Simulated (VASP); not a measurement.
# Ti in VASP: a series of runs

Runs on Ti. Level: PBE. Tasks: single point.

Everything below comes from runs of VASP 6.6.1. Logs are shortened: lines on timing, memory, paths and dates and some standing lists are left out, and cuts for length are marked.

### Step 1. The cell of the first run

The cell holds a slab with vacuum, 7 atoms: a = 3.256 Å, b = 3.256 Å, c = 24.767 Å, α = 90.00°, β = 90.00°, γ = 90.00°.

### Step 2. Single point, PBE

INCAR reads:

```
SYSTEM = Ti
PREC = Accurate
ENCUT = 520
EDIFF = 1E-6
ISMEAR = 0
SIGMA = 0.1
LREAL = .False.
LASPH = .True.
NELM = 100
ALGO = Normal
ISIF = 2
LWAVE = .False.
LCHARG = .True.
LDIPOL = .True.
IDIPOL = 3
DIPOL = 0.5 0.5 0.500
GGA = PE
LELF = .True.
LVHAR = .True.
LVACPOTAV = .True.
NBANDS = 51
```

KPOINTS reads:

```
regular mesh
0
Gamma
  5 5 1
  0 0 0
```

POSCAR reads:

```
Ti
1.0
    3.2555055271      0.0000000000      0.0000000000
    0.0000000000      3.2555055271      0.0000000000
    0.0000000000      0.0000000000     24.7665165814
Ti
7
Direct
    0.5000000000      0.5000000000      0.3028282147
    0.0000000000      0.0000000000      0.3685521431
    0.5000000000      0.5000000000      0.4342760716
    0.0000000000      0.0000000000      0.5000000000
    0.5000000000      0.5000000000      0.5657239284
    0.0000000000      0.0000000000      0.6314478569
    0.5000000000      0.5000000000      0.6971717853
```

Potentials or basis: VASP PAW PBE potentials, release 64 (Ti_sv).

Started as:

```console
$ cat potpaw_PBE.64/Ti_sv/POTCAR > POTCAR
$ mpirun -np 1 vasp_std > vasp.out
```

OUTCAR:

```text
SYSTEM = Ti
   PREC = Accurate
   ENCUT = 520
   EDIFF = 1E-6
   ISMEAR = 0
   LREAL = .False.
   LASPH = .True.
   NELM = 100
   ISIF = 2
   GGA = PE

 ion  position               nearest neighbor table
   1  0.500  0.500  0.303-   2 2.82   2 2.82   2 2.82   2 2.82
   2  0.000  0.000  0.369-   1 2.82   1 2.82   1 2.82   1 2.82   3 2.82   3 2.82   3 2.82   3 2.82

   3  0.500  0.500  0.434-   4 2.82   4 2.82   4 2.82   4 2.82   2 2.82   2 2.82   2 2.82   2 2.82

   4  0.000  0.000  0.500-   3 2.82   5 2.82   3 2.82   5 2.82   3 2.82   5 2.82   3 2.82   5 2.82

   5  0.500  0.500  0.566-   4 2.82   4 2.82   4 2.82   4 2.82   6 2.82   6 2.82   6 2.82   6 2.82

   6  0.000  0.000  0.631-   7 2.82   7 2.82   7 2.82   7 2.82   5 2.82   5 2.82   5 2.82   5 2.82

   7  0.500  0.500  0.697-   6 2.82   6 2.82   6 2.82   6 2.82

  LATTYP: Found a simple tetragonal cell.
 ALAT       =     3.2555055271
 C/A-ratio  =     7.6075793376

  Lattice vectors:

 A1 = (   3.2555055271,   0.0000000000,   0.0000000000)
 A2 = (   0.0000000000,   3.2555055271,   0.0000000000)
 A3 = (   0.0000000000,   0.0000000000,  24.7665165814)

Analysis of symmetry for initial positions (statically):
=====================================================================
 Subroutine PRICEL returns:
 Original cell was already a primitive cell.

 Routine SETGRP: Setting up the symmetry group for a
 simple tetragonal supercell.

 Subroutine GETGRP returns: Found 16 space group operations
 (whereof 16 operations were pure point group operations)
 out of a pool of 16 trial point group operations.

The static configuration has the point symmetry D_4h.

Analysis of symmetry for dynamics (positions and initial velocities):
=====================================================================
 Subroutine PRICEL returns:
 Original cell was already a primitive cell.

 Routine SETGRP: Setting up the symmetry group for a
 simple tetragonal supercell.

 Subroutine GETGRP returns: Found 16 space group operations
 (whereof 16 operations were pure point group operations)
 out of a pool of 16 trial point group operations.

The dynamic configuration has the point symmetry D_4h.

 Subroutine INISYM returns: Found 16 space group operations
 (whereof 16 operations are pure point group operations),
 and found     1 'primitive' translations

----------------------------------------------------------------------------------------

                                     Primitive cell

  volume of cell :     262.4834

  direct lattice vectors                    reciprocal lattice vectors
     3.255505527  0.000000000  0.000000000     0.307171956  0.000000000  0.000000000
     0.000000000  3.255505527  0.000000000     0.000000000  0.307171956  0.000000000
     0.000000000  0.000000000 24.766516581     0.000000000  0.000000000  0.040377095

  length of vectors
     3.255505527  3.255505527 24.766516581     0.307171956  0.307171956  0.040377095

  position of ions in fractional coordinates (direct lattice)
     0.500000000  0.500000000  0.302828215
     0.000000000  0.000000000  0.368552143
     0.500000000  0.500000000  0.434276072
     0.000000000  0.000000000  0.500000000
     0.500000000  0.500000000  0.565723928
     0.000000000  0.000000000  0.631447857
     0.500000000  0.500000000  0.697171785

  ion indices of the primitive-cell ions
   primitive index   ion index
                 1           1
                 2           2
                 3           3
                 4           4
                 5           5
                 6           6
                 7           7

----------------------------------------------------------------------------------------

 KPOINTS: regular mesh

Automatic generation of k-mesh.
 Grid dimensions read from file:
 generate k-points for:    5    5    1

 Generating k-lattice:

  Cartesian coordinates                     Fractional coordinates (reciprocal lattice)
     0.061434391  0.000000000  0.000000000     0.200000000  0.000000000  0.000000000
     0.000000000  0.061434391  0.000000000     0.000000000  0.200000000  0.000000000
     0.000000000  0.000000000  0.040377095     0.000000000  0.000000000  1.000000000

  Length of vectors
     0.061434391  0.061434391  0.040377095

  Shift w.r.t. Gamma in fractional coordinates (k-lattice)
     0.000000000  0.000000000  0.000000000

 Subroutine IBZKPT returns following result:
 ===========================================

 Found      6 irreducible k-points:

 Following reciprocal coordinates:
            Coordinates               Weight
  0.000000  0.000000  0.000000      1.000000
  0.200000  0.000000  0.000000      4.000000
  0.400000  0.000000  0.000000      4.000000
  0.200000  0.200000  0.000000      4.000000
  0.400000  0.200000  0.000000      8.000000
  0.400000  0.400000  0.000000      4.000000
   k-points           NKPTS =      6   k-points in BZ     NKDIM =      6   number of bands    NBANDS=     51
   number of dos      NEDOS =    301   number of ions     NIONS =      7
   total plane-waves  NPLWV = 110592
   dimension x,y,z NGX =    24 NGY =   24 NGZ =  192
   dimension x,y,z NGXF=    48 NGYF=   48 NGZF=  384
   ions per type =               7
   NGX,Y,Z   is equivalent  to a cutoff of  12.26, 12.26, 12.89 a.u.
   NGXF,Y,Z  is equivalent  to a cutoff of  24.51, 24.51, 25.78 a.u.
 SYSTEM =  Ti
   PREC   = accura    normal or accurate (medium, high low for compatibility)
   ISTART =      0    job   : 0-new  1-cont  2-samecut
   ICHARG =      2    charge: 1-file 2-atom 10-const
   ISPIN  =      1    spin polarized calculation?
   LNONCOLLINEAR =      F non collinear calculations
   LSORBIT =      F    spin-orbit coupling
   LASPH  =      T    aspherical Exc in radial PAW
   ENCUT  =  520.0 eV  38.22 Ry    6.18 a.u.   6.05  6.05 46.05*2*pi/ulx,y,z
   NELM   =    100;   NELMIN=  2; NELMDL= -5     # of ELM steps
   EDIFF  = 0.1E-05   stopping-criterion for ELM
   LREAL  =      F    real-space projection
   EDIFFG = 0.1E-04   stopping-criterion for IOM
   NSW    =      0    number of steps for IOM
   IBRION =     -1    ionic relax: 0-MD 1-quasi-New 2-CG
   NFREE  =      0    steps in history (QN), initial steepest desc. (CG)
   ISIF   =      2    stress and relaxation
   ISYM   =      2    0-nonsym 1-usesym 2-fastsym
   POTIM  = 0.5000    time-step for ionic-motion
   TEBEG  =    0.0;   TEEND  =   0.0 temperature during run
   PSTRESS=    0.0 pullay stress
   NELECT =      84.0000    total number of electrons
   NUPDOWN=      -1.0000    fix difference up-down
   EMIN   =  10.00;   EMAX   =-10.00  energy-range for DOS
   EFERMI =   0.00;   METHOD = LEGACY
   ISMEAR =     0;   SIGMA  =   0.10  broadening in eV -4-tet -1-fermi 0-gaus
   EFERMI_NEDOS =   21; number of points for ismear=-14 and -15
   IALGO  =     38    algorithm
   IMIX   =      4    mixing-type and parameters
     AMIX     =   0.40;   BMIX     =  1.00
     AMIX_MAG =   1.60;   BMIX_MAG =  1.00
  volume/ion in A,a.u.               =      37.50       253.05
  Fermi-wavevector in a.u.,A,eV,Ry     =   1.119783  2.116084 17.060545  1.253915
  Thomas-Fermi vector in A             =   2.256425
   LORBIT       =      0    0 simple, 1 ext, 2 COOP (PROOUT), +10 PAW based schemes
   GGA     = PE    functional components
   LHFCALC =     F    Hartree Fock is set to
   AEXX    =    0.0000 exact exchange contribution
   IVDW    =     0    specifies the selected vdW correction
   LEPSILON=     F    determine dielectric tensor
   LRPA    =     F    only Hartree local field effects (RPA)
 non-spin polarized calculation
 Gauss-broadening in eV      SIGMA  =   0.10
  energy-cutoff  :      520.00
  volume of cell :      262.48
 maximum number of plane-waves:      7112
   NGX = 13   NGY = 13   NGZ = 93

 dipolmoment           0.000000      0.000000     -0.000000 electrons x Angstroem

 number of electron      84.0000031 magnetization

 dipolmoment           0.000000      0.000000      0.000000 electrons x Angstroem

 Free energy of the ion-electron system (eV)
  ---------------------------------------------------
  ext. energy  EPLUGINS =         0.00000000
  ---------------------------------------------------
  free energy    TOTEN  =       -51.95026757 eV

  energy without entropy =      -51.85381686  energy(sigma->0) =      -51.90204222

 E-fermi :   2.1346     XC(G=0):  -6.2213

 val. band max:        2.1255866179   @ k =   0.4000   0.0000   0.0000
 cond. band min:       2.1617306709   @ k =   0.4000   0.2000   0.0000
 fundamental gap:      0.0361440530
 Fermi energy:         2.1345965858

 k-point     1 :       0.0000    0.0000    0.0000
  band No.  band energies     occupation
      1     -54.9352      2.00000
      2     -54.9352      2.00000
      3     -54.3808      2.00000
      4     -54.3415      2.00000
      5     -54.2831      2.00000
      6     -54.2263      2.00000
[... 43 lines left out ...]
     50       3.3762      0.00000
     51       3.4036      0.00000

 k-point     2 :       0.2000    0.0000    0.0000
  band No.  band energies     occupation
      1     -54.9301      2.00000
      2     -54.9301      2.00000
      3     -54.3592      2.00000
      4     -54.3283      2.00000
      5     -54.2805      2.00000
      6     -54.2341      2.00000
[... 43 lines left out ...]
     50       3.2753      0.00000
     51       3.2836      0.00000

 k-point     3 :       0.4000    0.0000    0.0000
  band No.  band energies     occupation
      1     -54.9219      2.00000
      2     -54.9219      2.00000
      3     -54.3069      2.00000
      4     -54.2978      2.00000
      5     -54.2757      2.00000
      6     -54.2559      2.00000
[... 43 lines left out ...]
     50       3.4493      0.00000
     51       3.4531      0.00000

 k-point     4 :       0.2000    0.2000    0.0000
  band No.  band energies     occupation
      1     -54.9256      2.00000
      2     -54.9256      2.00000
      3     -54.3410      2.00000
      4     -54.3170      2.00000
      5     -54.2776      2.00000
      6     -54.2394      2.00000
[... 43 lines left out ...]
     50       3.0458      0.00000
     51       3.1734      0.00000

 k-point     5 :       0.4000    0.2000    0.0000
  band No.  band energies     occupation
      1     -54.9183      2.00000
      2     -54.9183      2.00000
      3     -54.2982      2.00000
      4     -54.2916      2.00000
      5     -54.2718      2.00000
      6     -54.2550      2.00000
[... 43 lines left out ...]
     50       3.0922      0.00000
     51       3.1021      0.00000

 k-point     6 :       0.4000    0.4000    0.0000
  band No.  band energies     occupation
      1     -54.9126      2.00000
      2     -54.9126      2.00000
      3     -54.2820      2.00000
      4     -54.2805      2.00000
      5     -54.2635      2.00000
      6     -54.2549      2.00000
[... 43 lines left out ...]
     50       3.5184      0.00000
     51       3.5933      0.00000

------------------------ aborting loop because EDIFF is reached ----------------------------------------

  FORCE on cell =-STRESS in cart. coord.  units (eV):
  Direction    XX          YY          ZZ          XY          YZ          ZX
  --------------------------------------------------------------------------------------
  -------------------------------------------------------------------------------------
  Total       -5.0174907     -5.0174907     -2.2593728      0.0000000      0.0000000      0.0000000
  in kB      -30.6263585    -30.6263585    -13.7910292      0.0000000      0.0000000      0.0000000
  external PRESSURE =     -25.0145820 kB  Pullay stress =       0.0000000 kB

 VOLUME and BASIS-vectors are now :
 -----------------------------------------------------------------------------
  energy-cutoff  :      520.00
  volume of cell :      262.48
      direct lattice vectors                 reciprocal lattice vectors
     3.255505527  0.000000000  0.000000000     0.307171956  0.000000000  0.000000000
     0.000000000  3.255505527  0.000000000     0.000000000  0.307171956  0.000000000
     0.000000000  0.000000000 24.766516581     0.000000000  0.000000000  0.040377095

 POSITION                                       TOTAL-FORCE (eV/Angst)
 -----------------------------------------------------------------------------------
      1.62775      1.62775      7.50000         0.000000     -0.000000      0.526777
      0.00000      0.00000      9.12775         0.000000     -0.000000     -0.473880
      1.62775      1.62775     10.75551        -0.000000      0.000000      0.048892
      0.00000      0.00000     12.38326         0.000000     -0.000000      0.000000
      1.62775      1.62775     14.01101         0.000000      0.000000     -0.048892
      0.00000      0.00000     15.63876         0.000000     -0.000000      0.473880
      1.62775      1.62775     17.26652         0.000000      0.000000     -0.526777
 -----------------------------------------------------------------------------------
    total drift:                                0.000000     -0.000000      0.000000

  FREE ENERGIE OF THE ION-ELECTRON SYSTEM (eV)
  ---------------------------------------------------
  free  energy   TOTEN  =       -51.9502675735 eV

  energy  without entropy=      -51.8538168579  energy(sigma->0) =      -51.90204222

 vacuum level on the upper side and lower side of the slab         5.394         5.394
```

Run time: 95 s. Hardware: 1 thread of Intel Xeon 6975P-C (Granite Rapids), shared host; peak memory 0.33 GiB.

What came out:

```
Free energy            : -51.9503 eV
Largest force          : 0.527 eV/Å
Band gap on the k mesh : zero (bands 42 and 43 overlap by 1.26 eV)
```

Forces in eV/Å, atoms in the order of the input:
```
Ti   0.000  0.000  0.527
Ti   0.000  0.000 -0.474
Ti   0.000  0.000  0.049
Ti   0.000  0.000  0.000
Ti   0.000  0.000 -0.049
Ti   0.000  0.000  0.474
Ti   0.000  0.000 -0.527
```

Caveat: the k points lie up to 0.39 Å⁻¹ apart, too coarse for converged energies and pressures of a metal.

[end of part 1 of 2]

The gap in the log of VASP goes by the Fermi energy; the results here count the filled bands.